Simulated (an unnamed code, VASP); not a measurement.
## One calculation of Al3GaN4, two programs

The input POSCAR:

```
Al3GaN4
1.0
   -5.0380822009      0.0000000000     -0.0000609628
    0.0000000000     -3.1249488261      0.0000000000
   -0.0065814847     -0.9374846478     10.8207859611
Al Ga N
6 2 8
Direct
    0.4997783381      0.2875167388      0.7082775373
    0.4997783381      0.4375167388      0.2082775373
    0.9993316293      0.4873697094      0.0421009685
    0.9993316293      0.3373697094      0.5421009685
    0.9989956742      0.7628583304      0.7904722320
    0.9989956742      0.9128583304      0.2904722320
    0.5005053126      0.7126743303      0.9577522322
    0.5005053126      0.8626743303      0.4577522322
    0.8892930213      0.7126574481      0.9578085062
    0.8892930213      0.8626574481      0.4578085062
    0.8773244104      0.2875351563      0.7082161458
    0.8773244104      0.4375351563      0.2082161458
    0.3745864007      0.4865028490      0.0449905032
    0.3745864007      0.3365028490      0.5449905032
    0.3765862133      0.7637252876      0.7875823748
    0.3765862133      0.9137252876      0.2875823748
```

File INCAR.step1:

```
ALGO     = Normal         # electronic algorithm
EDIFF    = 1E-4           # SCF threshold, eV
ENCUT    = 520            # plane-wave cutoff, eV
GGA      = PE             # functional
ISMEAR   = 0              # smearing method
LASPH    = T              # aspherical terms in the spheres
LCHARG   = F              # write CHGCAR
LREAL    = Auto         
LWAVE    = T              # write WAVECAR
NBANDS   = 56             # bands
NELM     = 80             # most SCF steps
PREC     = Accurate       # precision mode
SIGMA    = 0.05           # smearing width, eV
```

Contents of INCAR.step2:

```
ALGO     = Normal         # electronic algorithm
EDIFF    = 1E-7           # SCF threshold, eV
ENCUT    = 520            # plane-wave cutoff, eV
ISIF     = 2              # what is computed and relaxed
ISMEAR   = 0              # smearing method
ISTART   = 1            
LASPH    = T              # aspherical terms in the spheres
LCHARG   = F              # write CHGCAR
LMIXTAU  = T            
LREAL    = Auto         
LWAVE    = F              # write WAVECAR
METAGGA  = R2SCAN         # meta-GGA
NBANDS   = 56             # bands
NELM     = 80             # most SCF steps
PREC     = Accurate       # precision mode
SIGMA    = 0.05           # smearing width, eV
```

KPOINTS

```
k-points
0
Gamma
  5 7 2
```

Input for the unnamed code:

```yaml
crystal:
  lattice:
    - [-5.0380822009, 0.0, -6.09628e-05]
    - [0.0, -3.1249488261, 0.0]
    - [-0.0065814847, -0.9374846478, 10.8207859611]
  atoms:
    - { symbol: Al, position: [0.4997783381, 0.2875167388, 0.7082775373] }
    - { symbol: Al, position: [0.4997783381, 0.4375167388, 0.2082775373] }
    - { symbol: Al, position: [0.9993316293, 0.4873697094, 0.0421009685] }
    - { symbol: Al, position: [0.9993316293, 0.3373697094, 0.5421009685] }
    - { symbol: Al, position: [0.9989956742, 0.7628583304, 0.790472232] }
    - { symbol: Al, position: [0.9989956742, 0.9128583304, 0.290472232] }
    - { symbol: Ga, position: [0.5005053126, 0.7126743303, 0.9577522322] }
    - { symbol: Ga, position: [0.5005053126, 0.8626743303, 0.4577522322] }
    - { symbol: "N", position: [0.8892930213, 0.7126574481, 0.9578085062] }
    - { symbol: "N", position: [0.8892930213, 0.8626574481, 0.4578085062] }
    - { symbol: "N", position: [0.8773244104, 0.2875351563, 0.7082161458] }
    - { symbol: "N", position: [0.8773244104, 0.4375351563, 0.2082161458] }
    - { symbol: "N", position: [0.3745864007, 0.486502849, 0.0449905032] }
    - { symbol: "N", position: [0.3745864007, 0.336502849, 0.5449905032] }
    - { symbol: "N", position: [0.3765862133, 0.7637252876, 0.7875823748] }
    - { symbol: "N", position: [0.3765862133, 0.9137252876, 0.2875823748] }
basis:
  ecutwfc: 500
kpoints:
  mp_grid: { grid: [5, 7, 2] }
hamiltonian:
  xc: r2scan
scf:
  occupations: { method: gaussian, width: 0.05 }
output:
  forces: true
  stress: true
  eigenvalues: true
```

Alike in both runs: task single point; functional r2SCAN; k mesh 5 × 7 × 2; occupations gaussian, width 0.05 eV; no spin polarisation.

```csv
,VASP,unnamed code
version,VASP 6.6.1,unnamed code
potentials or method,"VASP PAW PBE potentials, release 64 (Al, Ga_d, N)","scalar-relativistic, plane waves, PAW"
plane-wave cutoff (eV),520,500
valence electrons in the cell,84,84
```

|  | VASP | unnamed code | unnamed code less VASP |
| --- | --- | --- | --- |
| gap on the k mesh at the Fermi level (eV) | 3.80 | 3.79 | -0.015 |
| least direct gap on the mesh (eV) | 3.80 | 3.79 | -0.015 |
| rms of the force components (eV/Å) | 14.241 | 14.632 | +0.3904 |

VASP's potentials were made for PBE, not for r2SCAN. Atom by atom the forces differ by 0.663 eV/Å (rms over components). The functional is the same, so the differences come from potentials, cutoffs and numerics.

How long it took:

|  | unnamed code | VASP |
| --- | --- | --- |
| wall time | 41 s | not given |
| run on | 2 threads | 1 core |
| processor | Arm Neoverse V1 | virtual AMD Turin |
| launch command | `dft run input.yaml --threads 2 --pin off --max-ram 5120MiB --backend cpu --events-out ev --progress --plain --runs-dir out` | `mpirun -np 1 vasp_std > vasp.out` |

Each run was timed once on a host shared with other jobs, which can slow it. A run may also have computed things that aren't shown. The unnamed code was a development build.
